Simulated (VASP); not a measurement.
# Nb in VASP: single point with PBEsol

Aim: the single point of Nb with PBEsol.

All numbers are computed with VASP 6.6.1; they aren't measurements. Logs are shortened: lines on timing, memory, paths and dates and some standing lists are left out, and cuts for length are marked.

**1. The cell of the first run**

The typed cell holds 1 atom: a = 2.908 Å, b = 2.908 Å, c = 3.358 Å, α = 54.73°, β = 54.73°, γ = 70.53°.

**2. Single point, PBEsol**

The input, INCAR:

```
PREC = Accurate
ENCUT = 520
EDIFF = 1E-6
ISMEAR = 0
SIGMA = 0.15
LREAL = F
LASPH = T
NELM = 100
ALGO = Fast
ISIF = 2
LWAVE = F
LCHARG = T
GGA = PS
LELF = T
LVHAR = T
NBANDS = 12
```

The input, KPOINTS:

```
regular mesh
0
Gamma
  22 22 22
```

The input, POSCAR:

```
Nb
1.0
    0.0000000000      2.3741267449      1.6785076087
    2.3741267449      0.0000000000      1.6785076087
    2.3741267449      2.3741267449      0.0000000000
Nb
1
Direct
    0.0000000000      0.0000000000      0.0000000000
```

Potentials or basis: VASP PAW PBE potentials, release 64 (Nb_sv).

Launch:

```sh
cat potpaw_PBE.64/Nb_sv/POTCAR > POTCAR
mpirun -np 1 vasp_std > vasp.out
```

OUTCAR:

```text
PREC = Accurate
   ENCUT = 520
   EDIFF = 1E-6
   ISMEAR = 0
   LREAL = F
   LASPH = T
   NELM = 100
   ISIF = 2
   GGA = PS

 ion  position               nearest neighbor table
   1  0.000  0.000  0.000-

  LATTYP: Found a body centered tetragonal cell.
 ALAT       =     3.3575222414
 C/A-ratio  =     0.9998489886

  Lattice vectors:

 A1 = (   0.0000000000,  -2.3741267449,  -1.6785076087)
 A2 = (   0.0000000000,   2.3741267449,  -1.6785076087)
 A3 = (   2.3741267449,   0.0000000000,   1.6785076087)

Analysis of symmetry for initial positions (statically):
=====================================================================
 Subroutine PRICEL returns:
 Original cell was already a primitive cell.

 Routine SETGRP: Setting up the symmetry group for a
 body centered tetragonal supercell.

 Subroutine GETGRP returns: Found 16 space group operations
 (whereof 16 operations were pure point group operations)
 out of a pool of 16 trial point group operations.

The static configuration has the point symmetry D_4h.

Analysis of symmetry for dynamics (positions and initial velocities):
=====================================================================
 Subroutine PRICEL returns:
 Original cell was already a primitive cell.

 Routine SETGRP: Setting up the symmetry group for a
 body centered tetragonal supercell.

 Subroutine GETGRP returns: Found 16 space group operations
 (whereof 16 operations were pure point group operations)
 out of a pool of 16 trial point group operations.

The dynamic configuration has the point symmetry D_4h.

 Subroutine INISYM returns: Found 16 space group operations
 (whereof 16 operations are pure point group operations),
 and found     1 'primitive' translations

----------------------------------------------------------------------------------------

                                     Primitive cell

  volume of cell :      18.9217

  direct lattice vectors                    reciprocal lattice vectors
     0.000000000  2.374126745  1.678507609    -0.210603752  0.210603752  0.297883666
     2.374126745  0.000000000  1.678507609     0.210603752 -0.210603752  0.297883666
     2.374126745  2.374126745  0.000000000     0.210603752  0.210603752 -0.297883666

  length of vectors
     2.907553197  2.907553197  3.357522241     0.421239313  0.421239313  0.421239313

  position of ions in fractional coordinates (direct lattice)
     0.000000000  0.000000000  0.000000000

[... 82 lines left out ...]
   ISYM   =      2    0-nonsym 1-usesym 2-fastsym
   POTIM  = 0.5000    time-step for ionic-motion
   TEBEG  =    0.0;   TEEND  =   0.0 temperature during run
   PSTRESS=    0.0 pullay stress
   NELECT =      13.0000    total number of electrons
   NUPDOWN=      -1.0000    fix difference up-down
   EMIN   =  10.00;   EMAX   =-10.00  energy-range for DOS
   EFERMI =   0.00;   METHOD = LEGACY
   ISMEAR =     0;   SIGMA  =   0.15  broadening in eV -4-tet -1-fermi 0-gaus
   EFERMI_NEDOS =   21; number of points for ismear=-14 and -15
   IALGO  =     68    algorithm
   IMIX   =      4    mixing-type and parameters
     AMIX     =   0.40;   BMIX     =  1.00
     AMIX_MAG =   1.60;   BMIX_MAG =  1.00
  volume/ion in A,a.u.               =      18.92       127.69
  Fermi-wavevector in a.u.,A,eV,Ry     =   1.444560  2.729823 28.392005  2.086754
  Thomas-Fermi vector in A             =   2.562841
   LORBIT       =      0    0 simple, 1 ext, 2 COOP (PROOUT), +10 PAW based schemes
   GGA     = PS    functional components
   LHFCALC =     F    Hartree Fock is set to
   AEXX    =    0.0000 exact exchange contribution
   IVDW    =     0    specifies the selected vdW correction
   LEPSILON=     F    determine dielectric tensor
   LRPA    =     F    only Hartree local field effects (RPA)
 non-spin polarized calculation
 RMM-DIIS sequential band-by-band and
 Gauss-broadening in eV      SIGMA  =   0.15
  energy-cutoff  :      520.00
  volume of cell :       18.92
 maximum number of plane-waves:       531
 NGX is ok and might be reduce to    24

 number of electron      12.9999999 magnetization

 Free energy of the ion-electron system (eV)
  ---------------------------------------------------
  ext. energy  EPLUGINS =         0.00000000
  ---------------------------------------------------
  free energy    TOTEN  =       -10.90331888 eV

  energy without entropy =      -10.88532310  energy(sigma->0) =      -10.89432099

 E-fermi :  10.3656     XC(G=0): -12.3761

 val. band max:       10.3544644664   @ k =   0.5000   0.1818   0.0909
 cond. band min:      10.3674027975   @ k =  -0.1364   0.3182   0.2727
 fundamental gap:      0.0129383311
 Fermi energy:        10.3655934191

 k-point     1 :       0.0000    0.0000    0.0000
  band No.  band energies     occupation
      1     -43.9678      2.00000
      2     -19.3813      2.00000
      3     -19.3813      2.00000
      4     -19.3813      2.00000
      5       4.4967      2.00000
      6      10.7470      0.00032
      7      10.7486      0.00030
      8      10.7486      0.00030
      9      13.4953      0.00000
     10      13.4974      0.00000
     11      24.4438      0.00000
     12      24.4445      0.00000
[... 331 lines left out ...]
 k-point    24 :      -0.4545    0.0455    0.0000
  band No.  band energies     occupation
      1     -43.7662      2.00000
      2     -20.5242      2.00000
      3     -19.7560      2.00000
      4     -19.4077      2.00000
      5       6.9180      2.00000
      6       8.9578      2.00000
      7      11.8341      0.00000
      8      13.3634      0.00000
      9      14.4756      0.00000
     10      16.1703      0.00000
     11      21.8049      0.00000
     12      22.2664      0.00000

 [... further k-points ...]

------------------------ aborting loop because EDIFF is reached ----------------------------------------

  FORCE on cell =-STRESS in cart. coord.  units (eV):
  Direction    XX          YY          ZZ          XY          YZ          ZX
  --------------------------------------------------------------------------------------
  -------------------------------------------------------------------------------------
  Total       -1.4668274     -1.4668274     -1.4650668      0.0000000     -0.0000000      0.0000000
  in kB     -124.2019705   -124.2019705   -124.0528940      0.0000000     -0.0000000      0.0000000
  external PRESSURE =    -124.1522783 kB  Pullay stress =       0.0000000 kB

 VOLUME and BASIS-vectors are now :
 -----------------------------------------------------------------------------
  energy-cutoff  :      520.00
  volume of cell :       18.92
      direct lattice vectors                 reciprocal lattice vectors
     0.000000000  2.374126745  1.678507609    -0.210603752  0.210603752  0.297883666
     2.374126745  0.000000000  1.678507609     0.210603752 -0.210603752  0.297883666
     2.374126745  2.374126745  0.000000000     0.210603752  0.210603752 -0.297883666

 POSITION                                       TOTAL-FORCE (eV/Angst)
 -----------------------------------------------------------------------------------
      0.00000      0.00000      0.00000         0.000000      0.000000     -0.000000
 -----------------------------------------------------------------------------------
    total drift:                               -0.000000      0.000000      0.000000

  FREE ENERGIE OF THE ION-ELECTRON SYSTEM (eV)
  ---------------------------------------------------
  free  energy   TOTEN  =       -10.9033188782 eV

  energy  without entropy=      -10.8853231013  energy(sigma->0) =      -10.89432099
```

OSZICAR:

```text
N       E                     dE             d eps       ncg     rms          rms(c)
DAV:   1     0.114643889068E+03    0.11464E+03   -0.72287E+03 20160   0.107E+03
DAV:   2    -0.663072818888E+01   -0.12127E+03   -0.11684E+03 21756   0.386E+02
DAV:   3    -0.111576708193E+02   -0.45269E+01   -0.43244E+01 28800   0.652E+01
[... 13 lines left out ...]
RMM:  17    -0.109033150695E+02   -0.54975E-05   -0.45626E-05 24648   0.328E-02    0.349E-02
RMM:  18    -0.109033157500E+02   -0.68046E-06   -0.27243E-05 22783   0.307E-02    0.208E-02
RMM:  19    -0.109033172600E+02   -0.15100E-05   -0.19630E-05 27083   0.449E-02    0.251E-03
RMM:  20    -0.109033183439E+02   -0.10839E-05   -0.88369E-06 18006   0.258E-02    0.347E-03
RMM:  21    -0.109033188782E+02   -0.53429E-06   -0.46007E-06 17061   0.129E-02
   1 F= -.10903319E+02 E0= -.10894321E+02  d E =-.179958E-01
```

stdout:

```text
POSCAR found type information on POSCAR Nb
 POSCAR found :  1 types and       1 ions
 scaLAPACK will be used
 -----------------------------------------------------------------------------
|                                                                             |
|                                                                             |
|     You enforced a specific xc type in the INCAR file but a different       |
|     I HOPE YOU KNOW WHAT YOU ARE DOING!                                     |
|                                                                             |
 -----------------------------------------------------------------------------

 LDA part: xc-table for (Slater+PW92), standard interpolation
 POSCAR, INCAR and KPOINTS ok, starting setup
 FFT: planning ... GRIDC
 FFT: planning ... GRID_SOFT
 FFT: planning ... GRID
 WAVECAR not read
 entering main loop
WARNING in EDDRMM: call to ZHEGV failed, returncode =   8  4     12
WARNING in EDDRMM: call to ZHEGV failed, returncode =   6  3      5
WARNING in EDDRMM: call to ZHEGV failed, returncode =   8  4     12
WARNING in EDDRMM: call to ZHEGV failed, returncode =   6  3      9
```

Wall time 2.9 min (1 thread of Intel Xeon Platinum 8488C (Sapphire Rapids), shared host); peak memory 0.3 GiB.

What came out:

```yaml
Free_energy: -10.9033 eV
Pressure: -12.4 GPa
Band_gap_on_the_k_mesh: zero (an odd number of electrons rules out a gap without spin polarisation)
```

Caveat: the cell stands under tension; the PAW data sets were made with another functional, which shifts forces and pressure a little.
